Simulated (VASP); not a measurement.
# Au (P6_3/mmc) in VASP: relaxation of cell and atoms with PBEsol

Aim: the relaxation of cell and atoms of Au with PBEsol.

All numbers are computed with VASP 6.6.1; they aren't measurements. Logs are shortened: lines on timing, memory, paths and dates and some standing lists are left out, and cuts for length are marked.

## (1) The cell of the first run

Symmetry: P6_3/mmc, No. 194, hexagonal system. Conventional cell: a = 2.866 Å, b = 2.866 Å, c = 4.785 Å, α = 90.00°, β = 90.00°, γ = 120.00°. Au (site symmetry -6m2) has 12 Au at 2.87 to 2.91 Å within 3.8 Å.

This isn't the form of Au at room conditions, which is fcc.

## (2) Relaxation of cell and atoms, PBEsol

INCAR reads:

```
SYSTEM = Au
  PREC = Accurate
  ENCUT = 500
  EDIFF = 1E-7
  ISMEAR = -1
  SIGMA = 0.1
  LREAL = .False.
  LASPH = .True.
  NELM = 120
  ALGO = Normal
  ISIF = 3
  LWAVE = .False.
  LCHARG = .False.
  GGA = PS
  IBRION = 2
  NSW = 60
  EDIFFG = -0.01
  GGA_COMPAT = .False.
  NELMIN = 4
```

KPOINTS reads:

```
regular mesh
0
Gamma
  9 9 5
  0 0 0
```

POSCAR reads:

```
Au
1.0
    2.8659931711      0.0000000000      0.0000000000
   -1.4329965855      2.4820228932      0.0000000000
    0.0000000000      0.0000000000      4.7853628026
Au
2
Direct
    0.3333333333      0.6666666667      0.2500000000
    0.6666666667      0.3333333333      0.7500000000
```

Potentials or basis: VASP PAW PBE potentials, release 64 (Au).

Started as:

```console
$ cat potpaw_PBE.64/Au/POTCAR > POTCAR
$ mpirun -np 1 vasp_std > vasp.out
```

OUTCAR:

```text
SYSTEM = Au
   PREC = Accurate
   ENCUT = 500
   EDIFF = 1E-7
   ISMEAR = -1
   LREAL = .False.
   LASPH = .True.
   NELM = 120
   ISIF = 3
   GGA = PS
   IBRION = 2
   NSW = 60
   EDIFFG = -0.01
   NELMIN = 4

 ion  position               nearest neighbor table
   1  0.333  0.667  0.250-   2 2.91   2 2.91   2 2.91   2 2.91   2 2.91   2 2.91
   2  0.667  0.333  0.750-   1 2.91   1 2.91   1 2.91   1 2.91   1 2.91   1 2.91

  LATTYP: Found a hexagonal cell.
 ALAT       =     2.8659931711
 C/A-ratio  =     1.6697048865

  Lattice vectors:

 A1 = (   2.8659931711,   0.0000000000,   0.0000000000)
 A2 = (  -1.4329965855,   2.4820228932,   0.0000000000)
 A3 = (   0.0000000000,   0.0000000000,   4.7853628026)

Analysis of symmetry for initial positions (statically):
=====================================================================
 Subroutine PRICEL returns:
 Original cell was already a primitive cell.

 Routine SETGRP: Setting up the symmetry group for a
 hexagonal supercell.

 Subroutine GETGRP returns: Found 24 space group operations
 (whereof 12 operations were pure point group operations)
 out of a pool of 24 trial point group operations.

The static configuration has the point symmetry D_3d.
 The point group associated with its full space group is D_6h.

Analysis of symmetry for dynamics (positions and initial velocities):
=====================================================================
 Subroutine PRICEL returns:
 Original cell was already a primitive cell.

 Routine SETGRP: Setting up the symmetry group for a
 hexagonal supercell.

 Subroutine GETGRP returns: Found 24 space group operations
 (whereof 12 operations were pure point group operations)
 out of a pool of 24 trial point group operations.

The dynamic configuration has the point symmetry D_3d.
 The point group associated with its full space group is D_6h.

 Subroutine INISYM returns: Found 24 space group operations
 (whereof 12 operations are pure point group operations),
 and found     1 'primitive' translations

----------------------------------------------------------------------------------------

                                     Primitive cell

  volume of cell :      34.0405

  direct lattice vectors                    reciprocal lattice vectors
     2.865993171  0.000000000  0.000000000     0.348919184  0.201448585  0.000000000
    -1.432996585  2.482022893  0.000000000     0.000000000  0.402897170  0.000000000
     0.000000000  0.000000000  4.785362803     0.000000000  0.000000000  0.208970572

  length of vectors
     2.865993171  2.865993171  4.785362803     0.402897170  0.402897170  0.208970572

  position of ions in fractional coordinates (direct lattice)
     0.333333333  0.666666667  0.250000000
     0.666666667  0.333333333  0.750000000

  ion indices of the primitive-cell ions
   primitive index   ion index
                 1           1
                 2           2

----------------------------------------------------------------------------------------

 KPOINTS: regular mesh

Automatic generation of k-mesh.
 Grid dimensions read from file:
 generate k-points for:    9    9    5

 Generating k-lattice:

  Cartesian coordinates                     Fractional coordinates (reciprocal lattice)
     0.038768798  0.022383176  0.000000000     0.111111111  0.000000000  0.000000000
     0.000000000  0.044766352  0.000000000     0.000000000  0.111111111  0.000000000
     0.000000000  0.000000000  0.041794114     0.000000000  0.000000000  0.200000000

  Length of vectors
     0.044766352  0.044766352  0.041794114

  Shift w.r.t. Gamma in fractional coordinates (k-lattice)
     0.000000000  0.000000000  0.000000000

 Subroutine IBZKPT returns following result:
 ===========================================

 Found     36 irreducible k-points:

 Following reciprocal coordinates:
            Coordinates               Weight
  0.000000  0.000000  0.000000      1.000000
  0.111111 -0.000000  0.000000      6.000000
  0.222222 -0.000000  0.000000      6.000000
  0.333333 -0.000000  0.000000      6.000000
  0.444444 -0.000000  0.000000      6.000000
  0.111111  0.111111  0.000000      6.000000
[... 16 lines left out ...]
  0.333333  0.222222  0.200000     24.000000
  0.333333  0.333333  0.200000      4.000000
 [... further k-points ...]
   k-points           NKPTS =     36   k-points in BZ     NKDIM =     36   number of bands    NBANDS=     15
   number of dos      NEDOS =    301   number of ions     NIONS =      2
   total plane-waves  NPLWV =  20736
   dimension x,y,z NGX =    24 NGY =   24 NGZ =   36
   dimension x,y,z NGXF=    48 NGYF=   48 NGZF=   72
   ions per type =               2
   NGX,Y,Z   is equivalent  to a cutoff of  13.92, 13.92, 12.51 a.u.
   NGXF,Y,Z  is equivalent  to a cutoff of  27.84, 27.84, 25.01 a.u.
 SYSTEM =  Au
   PREC   = accura    normal or accurate (medium, high low for compatibility)
   ISTART =      0    job   : 0-new  1-cont  2-samecut
   ICHARG =      2    charge: 1-file 2-atom 10-const
   ISPIN  =      1    spin polarized calculation?
   LNONCOLLINEAR =      F non collinear calculations
   LSORBIT =      F    spin-orbit coupling
   LASPH  =      T    aspherical Exc in radial PAW
   ENCUT  =  500.0 eV  36.75 Ry    6.06 a.u.   5.23  5.23  8.72*2*pi/ulx,y,z
   NELM   =    120;   NELMIN=  4; NELMDL= -5     # of ELM steps
   EDIFF  = 0.1E-06   stopping-criterion for ELM
   LREAL  =      F    real-space projection
   EDIFFG = -.1E-01   stopping-criterion for IOM
   NSW    =     60    number of steps for IOM
   IBRION =      2    ionic relax: 0-MD 1-quasi-New 2-CG
   NFREE  =      1    steps in history (QN), initial steepest desc. (CG)
   ISIF   =      3    stress and relaxation
   ISYM   =      2    0-nonsym 1-usesym 2-fastsym
   POTIM  = 0.5000    time-step for ionic-motion
   TEBEG  =    0.0;   TEEND  =   0.0 temperature during run
   PSTRESS=    0.0 pullay stress
   NELECT =      22.0000    total number of electrons
   NUPDOWN=      -1.0000    fix difference up-down
   EMIN   =  10.00;   EMAX   =-10.00  energy-range for DOS
   EFERMI =   0.00;   METHOD = LEGACY
   ISMEAR =    -1;   SIGMA  =   0.10  broadening in eV -4-tet -1-fermi 0-gaus
   EFERMI_NEDOS =   21; number of points for ismear=-14 and -15
   IALGO  =     38    algorithm
   IMIX   =      4    mixing-type and parameters
     AMIX     =   0.40;   BMIX     =  1.00
     AMIX_MAG =   1.60;   BMIX_MAG =  1.00
  volume/ion in A,a.u.               =      17.02       114.86
  Fermi-wavevector in a.u.,A,eV,Ry     =   1.415415  2.674746 27.257906  2.003400
  Thomas-Fermi vector in A             =   2.536856
   LORBIT       =      0    0 simple, 1 ext, 2 COOP (PROOUT), +10 PAW based schemes
   GGA     = PS    functional components
   LHFCALC =     F    Hartree Fock is set to
   AEXX    =    0.0000 exact exchange contribution
   IVDW    =     0    specifies the selected vdW correction
   LEPSILON=     F    determine dielectric tensor
   LRPA    =     F    only Hartree local field effects (RPA)
 conjugate gradient relaxation of ions
 non-spin polarized calculation
  energy-cutoff  :      500.00
  volume of cell :       34.04
 maximum number of plane-waves:       881
 NGX is ok and might be reduce to    24

--------------------------------------- Ionic step        1  -------------------------------------------

 number of electron      22.0000004 magnetization

 Free energy of the ion-electron system (eV)
  ---------------------------------------------------
  ext. energy  EPLUGINS =         0.00000000
  ---------------------------------------------------
  free energy    TOTEN  =        -7.88751327 eV

  energy without entropy =       -7.88043258  energy(sigma->0) =       -7.88397293

------------------------ aborting loop because EDIFF is reached ----------------------------------------

  FORCE on cell =-STRESS in cart. coord.  units (eV):
  Direction    XX          YY          ZZ          XY          YZ          ZX
  --------------------------------------------------------------------------------------
  -------------------------------------------------------------------------------------
  Total       -0.0587591     -0.0587591     -0.0549279     -0.0000000      0.0000000     -0.0000000
  in kB       -2.7656013     -2.7656013     -2.5852801     -0.0000000      0.0000000     -0.0000000
  external PRESSURE =      -2.7054942 kB  Pullay stress =       0.0000000 kB
[... 57 lines left out ...]
  energy  without entropy=       -7.8803422192  energy(sigma->0) =       -7.88388796

--------------------------------------- Ionic step        3  -------------------------------------------

 number of electron      22.0000004 magnetization

 Free energy of the ion-electron system (eV)
  ---------------------------------------------------
  ext. energy  EPLUGINS =         0.00000000
  ---------------------------------------------------
  free energy    TOTEN  =        -7.88755940 eV

  energy without entropy =       -7.88047490  energy(sigma->0) =       -7.88401715

 E-fermi :   9.3522     XC(G=0): -12.9005

 val. band max:        9.2382256263   @ k =   0.1111   0.1111   0.2000
 cond. band min:       9.5498394685   @ k =   0.2222  -0.0000   0.2000
 fundamental gap:      0.3116138423
 Fermi energy:         9.3522123210

 k-point     1 :       0.0000    0.0000    0.0000
  band No.  band energies     occupation
      1      -0.6265      2.00000
      2       1.8959      2.00000
      3       4.4840      2.00000
      4       4.7428      2.00000
      5       4.7428      2.00000
      6       5.0667      2.00000
      7       5.0667      2.00000
      8       5.7330      2.00000
      9       5.7330      2.00000
     10       7.1456      2.00000
     11       7.1456      2.00000
     12       8.1267      1.99999
     13      12.0732      0.00000
     14      23.8405      0.00000
     15      25.1067      0.00000
[... 397 lines left out ...]
 k-point    24 :       0.3333    0.3333    0.2000
  band No.  band energies     occupation
      1       3.2762      2.00000
      2       3.5219      2.00000
      3       3.5219      2.00000
      4       4.1978      2.00000
      5       4.6233      2.00000
      6       4.6233      2.00000
      7       5.5539      2.00000
      8       6.5684      2.00000
      9       6.9994      2.00000
     10       6.9994      2.00000
     11      11.9358      0.00000
     12      11.9358      0.00000
     13      13.7280      0.00000
     14      16.9178      0.00000
     15      16.9178      0.00000

 [... further k-points ...]

------------------------ aborting loop because EDIFF is reached ----------------------------------------

  FORCE on cell =-STRESS in cart. coord.  units (eV):
  Direction    XX          YY          ZZ          XY          YZ          ZX
  --------------------------------------------------------------------------------------
  -------------------------------------------------------------------------------------
  Total        0.0020653      0.0020653      0.0024714      0.0000000      0.0000000      0.0000000
  in kB        0.0973630      0.0973630      0.1165066      0.0000000      0.0000000      0.0000000
  external PRESSURE =       0.1037442 kB  Pullay stress =       0.0000000 kB
[... 17 lines left out ...]
  FREE ENERGIE OF THE ION-ELECTRON SYSTEM (eV)
  ---------------------------------------------------
  free  energy   TOTEN  =        -7.8875594022 eV

  energy  without entropy=       -7.8804748952  energy(sigma->0) =       -7.88401715

 reached required accuracy - stopping structural energy minimisation
```

It took 34 s on 1 thread of Intel Xeon 8481C, shared host; peak memory 0.17 GiB.

What came out:

```yaml
Free_energy: -7.8876 eV
Relaxed_volume: 16.99 Å³/atom
Relaxed_cell: a = 2.864 Å, b = 2.864 Å, c = 4.783 Å, α = 90.00°, β = 90.00°, γ = 120.00°
Space_group_after_relaxing_to_0.1_Å: P6_3/mmc (No. 194)
Energy_gained_by_relaxing: 0.0 meV/atom
Ionic_steps: 3
Pressure_after_relaxing: 0.0 GPa
Band_gap_on_the_k_mesh: zero (bands 11 and 12 overlap by 6.09 eV)
```

Final structure:
```cif
data_structure
_symmetry_space_group_name_H-M 'P 1'
_symmetry_Int_Tables_number 1
_cell_length_a 2.8644
_cell_length_b 2.8644
_cell_length_c 4.7830
_cell_angle_alpha 90.000
_cell_angle_beta 90.000
_cell_angle_gamma 120.000
_cell_volume 33.99
loop_
_atom_site_label
_atom_site_type_symbol
_atom_site_fract_x
_atom_site_fract_y
_atom_site_fract_z
_atom_site_occupancy
Au1 Au 0.33333 0.66667 0.25000 1
Au2 Au 0.66667 0.33333 0.75000 1
```

Caveat: the PAW data sets were made with another functional, which shifts forces and pressure a little; spin-orbit coupling is left out, which moves the levels of the heavy elements.

The gap in the log of VASP goes by the Fermi energy; the results here count the filled bands.